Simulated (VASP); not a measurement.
A run of VASP 6.6.1:

File INCAR:

```
SYSTEM = H2CO
PREC     = Accurate       ! precision mode
ENCUT    = 520            ! plane-wave cutoff, eV
EDIFF    = 1E-6           ! SCF threshold, eV
ISMEAR   = -1             ! smearing method
SIGMA    = 0.02           ! smearing width, eV
LREAL    = Auto         
LASPH    = .TRUE.         ! aspherical terms in the spheres
NELM     = 60             ! most SCF steps
ALGO     = Normal         ! electronic algorithm
ISIF     = 2              ! what is computed and relaxed
LWAVE    = .FALSE.        ! write WAVECAR
LCHARG   = .TRUE.         ! write CHGCAR
GGA      = PE             ! functional
IVDW     = 12             ! dispersion correction
LELF     = .TRUE.         ! ELF
LVHAR    = .TRUE.       
NBANDS   = 70             ! bands
```

File KPOINTS:

```
regular mesh
0
G
  1 1 1
  0 0 0
```

File POSCAR:

```
H2CO
1.0
    7.6012920000      0.0000000000      0.0000000000
    0.0000000000      7.6012920000      0.0000000000
    0.0000000000      0.0000000000      7.6012920000
O C H
8 8 16
Direct
    0.9790440888      0.8764167986      1.0213921528
   -0.0237722745      0.4509759657      0.2658232311
    0.5120182201      0.3536504057      0.5954119379
    0.5465386674      0.5611809150      0.0638049426
    0.2886877652      1.0715941448      0.7210353187
    0.5792699452      0.1257417818      1.1248350938
    0.2413668624      0.6481003493      0.7354539202
    0.7005519588      0.7907208406      0.4903245396
    0.9863717905      0.9152391462      0.8669315690
    0.0177864500      0.3032905459      0.2336050240
    0.5704951211      0.3463884824      0.4444639148
    0.5187407614      0.7029068216     -0.0075645035
    0.3475593360      0.9553112813      0.6213680516
    0.5841243831      0.1846396639      0.9716242976
    0.2221859126      0.4997703022      0.6719120907
    0.8007717635      0.8578015422      0.3806063496
    1.0008824816      1.0525052846      0.8179004306
    0.9599420730      0.8247282173      0.7643569014
   -0.0861169391      0.1953615254      0.2298556614
    0.1546579187      0.2636130805      0.2097932825
    0.5117682626      0.4198102112      0.3290361691
    0.6775295568      0.2490234555      0.4143374574
    0.6255778623      0.8061261165     -0.0140370874
    0.3909598526      0.7331779913     -0.0788681714
    0.2692305466      0.9171335610      0.4973496611
    0.4772083483      0.8942690269      0.6411541617
    0.5069269803      0.3031195223      0.9380115907
    0.6488239105      0.1060346057      0.8658133380
    0.1754833257      0.4922057987      0.5359878294
    0.2107668012      0.3707396058      0.7392953724
    0.9099242602      0.9433659436      0.4186262020
    0.7942991797      0.8324505887      0.2402223201
```

Potentials or basis: VASP PAW PBE potentials, release 64 (O, C, H).

Command:

```bash
$ cat potpaw_PBE.64/O/POTCAR potpaw_PBE.64/C/POTCAR potpaw_PBE.64/H/POTCAR > POTCAR
$ mpirun -np 1 vasp_gam > vasp.out
```

Hardware: 1 thread of Intel(R) Xeon(R) Platinum 8488C (Sapphire Rapids), with other jobs on the host.

Q: How long does it take, and how much memory?

A: It took 71 s on 1 thread of Intel(R) Xeon(R) Platinum 8488C (Sapphire Rapids) (shared host), peak memory 0.47 GiB. Counts: scf iterations 18, k points 1.
